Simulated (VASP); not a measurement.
# Ga4SbAs3 (P-43m) in VASP: notebook, part 2 of 2

VASP 6.6.1. Earlier steps stand in the parts before.

## 5. Relaxation of cell and atoms, PBE

This run uses another cell than the first one, of 22.08 Å³/atom.

File INCAR:

```
SYSTEM = Ga4SbAs3
PREC     = Accurate       ! precision mode
ENCUT    = 600            ! plane-wave cutoff, eV
EDIFF    = 1E-7           ! SCF threshold, eV
ISMEAR   = -1             ! smearing method
SIGMA    = 0.02           ! smearing width, eV
LREAL    = .False.        ! projectors in reciprocal space
LASPH    = .True.         ! aspherical terms in the spheres
NELM     = 100            ! most SCF steps
ALGO     = Normal         ! electronic algorithm
ISIF     = 3              ! what is computed and relaxed
LWAVE    = .False.        ! write WAVECAR
LCHARG   = .False.        ! write CHGCAR
GGA      = PE             ! functional
IBRION   = 2              ! ionic algorithm
NSW      = 80             ! ionic steps
EDIFFG   = -0.005         ! ionic threshold
```

File KPOINTS:

```
Automatic mesh
0
Gamma
  4 4 4
  0 0 0
```

File POSCAR:

```
Ga4SbAs3
1.0
    5.6109785911      0.0000000000      0.0000000000
    0.0000000000      5.6109785911      0.0000000000
    0.0000000000      0.0000000000      5.6109785911
As Ga Sb
3 4 1
Direct
    0.5000000000      0.0000000000      0.0000000000
    0.0000000000      0.5000000000      0.0000000000
    0.0000000000      0.0000000000      0.5000000000
    0.2500000000      0.7500000000      0.7500000000
    0.7500000000      0.2500000000      0.7500000000
    0.7500000000      0.7500000000      0.2500000000
    0.2500000000      0.2500000000      0.2500000000
    0.5000000000      0.5000000000      0.5000000000
```

Potentials or basis: VASP PAW PBE potentials, release 64 (As, Ga_d, Sb).

Started as:

```bash
> cat potpaw_PBE.64/As/POTCAR potpaw_PBE.64/Ga_d/POTCAR potpaw_PBE.64/Sb/POTCAR > POTCAR
> mpirun -np 1 vasp_std > vasp.out
```

OUTCAR:

```text
SYSTEM = Ga4SbAs3
   PREC = Accurate
   ENCUT = 600
   EDIFF = 1E-7
   ISMEAR = -1
   LREAL = .False.
   LASPH = .True.
   NELM = 100
   ISIF = 3
   GGA = PE
   IBRION = 2
   NSW = 80
   EDIFFG = -0.005

 ion  position               nearest neighbor table
   1  0.500  0.000  0.000-   4 2.43   5 2.43   6 2.43   7 2.43
   2  0.000  0.500  0.000-   4 2.43   5 2.43   6 2.43   7 2.43
   3  0.000  0.000  0.500-   4 2.43   5 2.43   6 2.43   7 2.43
   4  0.250  0.750  0.750-   1 2.43   2 2.43   3 2.43   8 2.43
   5  0.750  0.250  0.750-   1 2.43   2 2.43   3 2.43   8 2.43
   6  0.750  0.750  0.250-   1 2.43   2 2.43   3 2.43   8 2.43
   7  0.250  0.250  0.250-   1 2.43   2 2.43   3 2.43   8 2.43
   8  0.500  0.500  0.500-   4 2.43   5 2.43   6 2.43   7 2.43

  LATTYP: Found a simple cubic cell.
 ALAT       =     5.6109785911

  Lattice vectors:

 A1 = (   5.6109785911,   0.0000000000,   0.0000000000)
 A2 = (   0.0000000000,   5.6109785911,   0.0000000000)
 A3 = (   0.0000000000,   0.0000000000,   5.6109785911)

Analysis of symmetry for initial positions (statically):
=====================================================================
 Subroutine PRICEL returns:
 Original cell was already a primitive cell.

 Routine SETGRP: Setting up the symmetry group for a
 simple cubic supercell.

 Subroutine GETGRP returns: Found 24 space group operations
 (whereof 24 operations were pure point group operations)
 out of a pool of 48 trial point group operations.

The static configuration has the point symmetry T_d .

Analysis of symmetry for dynamics (positions and initial velocities):
=====================================================================
 Subroutine PRICEL returns:
 Original cell was already a primitive cell.

 Routine SETGRP: Setting up the symmetry group for a
 simple cubic supercell.

 Subroutine GETGRP returns: Found 24 space group operations
 (whereof 24 operations were pure point group operations)
 out of a pool of 48 trial point group operations.

The dynamic configuration has the point symmetry T_d .

 Subroutine INISYM returns: Found 24 space group operations
 (whereof 24 operations are pure point group operations),
 and found     1 'primitive' translations

----------------------------------------------------------------------------------------
[... 97 lines left out ...]
   ISYM   =      2    0-nonsym 1-usesym 2-fastsym
   POTIM  = 0.5000    time-step for ionic-motion
   TEBEG  =    0.0;   TEEND  =   0.0 temperature during run
   PSTRESS=    0.0 pullay stress
   NELECT =      72.0000    total number of electrons
   NUPDOWN=      -1.0000    fix difference up-down
   EMIN   =  10.00;   EMAX   =-10.00  energy-range for DOS
   EFERMI =   0.00;   METHOD = LEGACY
   ISMEAR =    -1;   SIGMA  =   0.02  broadening in eV -4-tet -1-fermi 0-gaus
   EFERMI_NEDOS =   21; number of points for ismear=-14 and -15
   IALGO  =     38    algorithm
   IMIX   =      4    mixing-type and parameters
     AMIX     =   0.40;   BMIX     =  1.00
     AMIX_MAG =   1.60;   BMIX_MAG =  1.00
  volume/ion in A,a.u.               =      22.08       149.01
  Fermi-wavevector in a.u.,A,eV,Ry     =   1.213800  2.293749 20.045598  1.473310
  Thomas-Fermi vector in A             =   2.349240
   LORBIT       =      0    0 simple, 1 ext, 2 COOP (PROOUT), +10 PAW based schemes
   GGA     = PE    functional components
   LHFCALC =     F    Hartree Fock is set to
   AEXX    =    0.0000 exact exchange contribution
   IVDW    =     0    specifies the selected vdW correction
   LEPSILON=     F    determine dielectric tensor
   LRPA    =     F    only Hartree local field effects (RPA)
 conjugate gradient relaxation of ions
 non-spin polarized calculation
  energy-cutoff  :      600.00
  volume of cell :      176.65
 maximum number of plane-waves:      5940
 NGX is ok and might be reduce to    48
   NGX = 23   NGY = 23   NGZ = 23

--------------------------------------- Ionic step        1  -------------------------------------------

 number of electron      71.9999958 magnetization

 Free energy of the ion-electron system (eV)
  ---------------------------------------------------
  ext. energy  EPLUGINS =         0.00000000
  ---------------------------------------------------
  free energy    TOTEN  =       -30.97579302 eV

  energy without entropy =      -30.97579302  energy(sigma->0) =      -30.97579302

 E-fermi :   5.4827     XC(G=0):  -9.8388

 val. band max:        5.0886910929   @ k =   0.0000   0.0000   0.0000
 cond. band min:       5.8869427108   @ k =   0.5000   0.5000   0.5000
 fundamental gap:      0.7982516179
 Fermi energy:         5.4826997767

 k-point     1 :       0.0000    0.0000    0.0000
  band No.  band energies     occupation
      1     -10.1402      2.00000
      2     -10.0996      2.00000
      3     -10.0996      2.00000
      4     -10.0032      2.00000
      5     -10.0032      2.00000
      6     -10.0032      2.00000
[... 658 lines left out ...]
--------------------------------------- Ionic step        6  -------------------------------------------

 number of electron      71.9999987 magnetization

 Free energy of the ion-electron system (eV)
  ---------------------------------------------------
  ext. energy  EPLUGINS =         0.00000000
  ---------------------------------------------------
  free energy    TOTEN  =       -31.97665394 eV

  energy without entropy =      -31.97546031  energy(sigma->0) =      -31.97605713

 E-fermi :   3.7853     XC(G=0):  -9.2249

 val. band max:        3.7714141711   @ k =   0.0000   0.0000   0.0000
 cond. band min:       4.2046300319   @ k =   0.5000   0.5000   0.5000
 fundamental gap:      0.4332158608
 Fermi energy:         3.7852776754

 k-point     1 :       0.0000    0.0000    0.0000
  band No.  band energies     occupation
      1     -11.1371      2.00000
      2     -11.1371      2.00000
      3     -11.1246      2.00000
      4     -11.0585      2.00000
      5     -11.0585      2.00000
      6     -11.0585      2.00000
[... 484 lines left out ...]
  FREE ENERGIE OF THE ION-ELECTRON SYSTEM (eV)
  ---------------------------------------------------
  free  energy   TOTEN  =       -31.9766539385 eV

  energy  without entropy=      -31.9754603127  energy(sigma->0) =      -31.97605713

 reached required accuracy - stopping structural energy minimisation
```

OSZICAR:

```text
N       E                     dE             d eps       ncg     rms          rms(c)
DAV:   1     0.671391147924E+03    0.67139E+03   -0.35517E+04   895   0.263E+03
[... 66 lines left out ...]
DAV:   1    -0.319801177161E+02   -0.65815E-02   -0.17017E+00  1053   0.753E+00    0.583E-01
DAV:   2    -0.319784509821E+02    0.16667E-02   -0.76935E-02  1119   0.253E+00    0.268E-01
DAV:   3    -0.319768005257E+02    0.16505E-02   -0.68177E-03  1256   0.666E-01    0.591E-02
DAV:   4    -0.319766684090E+02    0.13212E-03   -0.96065E-04   903   0.268E-01    0.278E-02
DAV:   5    -0.319766561584E+02    0.12251E-04   -0.65073E-05  1386   0.626E-02    0.117E-02
DAV:   6    -0.319766539181E+02    0.22403E-05   -0.12901E-05  1131   0.270E-02    0.573E-03
DAV:   7    -0.319766539385E+02   -0.20411E-07   -0.97503E-07  1017   0.705E-03
   6 F= -.31976654E+02 E0= -.31976057E+02  d E =-.211770E-01
```

CONTCAR:

```text
Ga4SbAs3
   1.00000000000000
     5.8742383099568141    0.0000000000000000    0.0000000000000000
    -0.0000000000000000    5.8742383099568141    0.0000000000000000
    -0.0000000000000000   -0.0000000000000000    5.8742383099568141
  As              Ga              Sb
     3     4     1
Direct
     0.5000000000000000    1.0000000000000000    1.0000000000000000
     0.0000000000000000    0.5000000000000000    1.0000000000000000
     0.0000000000000000    1.0000000000000000    0.5000000000000000
     0.2417496091721572    0.7582503908278430    0.7582503908278430
     0.7582503908278430    0.2417496091721572    0.7582503908278430
     0.7582503908278430    0.7582503908278430    0.2417496091721572
     0.2417496091721572    0.2417496091721572    0.2417496091721572
     0.5000000000000000    0.5000000000000000    0.5000000000000000

  0.00000000E+00  0.00000000E+00  0.00000000E+00
  0.00000000E+00  0.00000000E+00  0.00000000E+00
  0.00000000E+00  0.00000000E+00  0.00000000E+00
  0.00000000E+00  0.00000000E+00  0.00000000E+00
  0.00000000E+00  0.00000000E+00  0.00000000E+00
  0.00000000E+00  0.00000000E+00  0.00000000E+00
  0.00000000E+00  0.00000000E+00  0.00000000E+00
  0.00000000E+00  0.00000000E+00  0.00000000E+00
```

Wall time 16 min (1 thread of AMD EPYC 7R13, shared host); peak memory 0.36 GiB.

What came out:

| Quantity | Value |
| --- | --- |
| Free energy | -31.9767 eV |
| Relaxed volume | 25.34 Å³/atom |
| Relaxed cell | a = 5.874 Å, b = 5.874 Å, c = 5.874 Å, α = 90.00°, β = 90.00°, γ = 90.00° |
| Space group after relaxing (to 0.1 Å) | P-43m (No. 215) |
| Energy gained by relaxing | 125.1 meV/atom |
| Ionic steps | 6 |
| Pressure after relaxing | 0.0 GPa |
| Band gap on the k mesh | zero (filled and empty bands touch) |

The path:
| step | energy change (eV) | largest force (eV/Å) | pressure (GPa) | volume (Å³) |
| --- | --- | --- | --- | --- |
| 1 | 0.0000 | 1.5899 | 11.02 | 176.65 |
| 2 | -0.8182 | 0.0118 | -3.48 | 218.40 |
| 3 | -0.9797 | 0.3517 | -0.35 | 204.26 |
| 4 | -0.9797 | 0.3340 | -0.48 | 204.84 |
| 5 | -0.9977 | 0.1271 | -0.20 | 203.52 |
| 6 | -1.0009 | 0.0020 | -0.02 | 202.70 |

Final structure:
```
As Ga Sb
1.0
     5.87424    0.00000    0.00000
     0.00000    5.87424    0.00000
     0.00000    0.00000    5.87424
As Ga Sb
3 4 1
Direct
  0.50000 0.00000 0.00000
  0.00000 0.50000 0.00000
  0.00000 0.00000 0.50000
  0.24175 0.75825 0.75825
  0.75825 0.24175 0.75825
  0.75825 0.75825 0.24175
  0.24175 0.24175 0.24175
  0.50000 0.50000 0.50000
```

Levels at points of the mesh, in eV from the Fermi level:
```tsv
k point	band 33	band 34	band 35	band 36	band 37	band 38	band 39	band 40
(0.00, 0.00, 0.00)	-2.48	-0.23	-0.01	-0.01	-0.01	1.41	1.41	1.41
(0.50, 0.00, 0.00)	-1.82	-1.82	-1.39	-1.39	1.64	1.82	2.65	3.10
(0.50, 0.50, 0.00)	-1.52	-1.30	-0.96	-0.96	2.10	2.10	2.45	2.65
(0.50, 0.50, 0.50)	-1.25	-0.76	-0.76	-0.76	0.42	0.42	0.42	1.30
```

Caveat: semilocal functionals underestimate gaps, and a narrow one can read as zero; spin-orbit coupling is left out, which moves the levels of the heavy elements.

## 6. Overview

```csv
task,level,cell,cutoff (eV),gap on the mesh (eV),pressure (GPa)
single point,PBE,"a = 5.787 Å, 8 atoms, atomic positions A",520,0.03,2.7
single point,PBE,"a = 5.869 Å, 8 atoms, atomic positions A",520,none,0.2
single point,r2SCAN,"a = 5.787 Å, 8 atoms, atomic positions A",520,0.41,0.1
relaxation of cell and atoms,PBE,"relaxed from a = 5.611 Å, 8 atoms, atomic positions B",600,none,0.0
```

Alike in all rows: potentials or basis VASP PAW PBE potentials, release 64 (As, Ga_d, Sb); no spin polarisation; k mesh 4 × 4 × 4; smearing fermi-dirac 0.02 eV.

Caveats: semilocal functionals underestimate gaps, and a narrow one can read as zero; spin-orbit coupling is left out, which moves the levels of the heavy elements; the smearing spreads over this small gap (at least some runs); the PAW data sets were made with another functional, which shifts forces and pressure a little (at least some runs).

Absolute energies hang on the potentials; compare differences alone.

The gap in the log of VASP goes by the Fermi energy; the results here count the filled bands.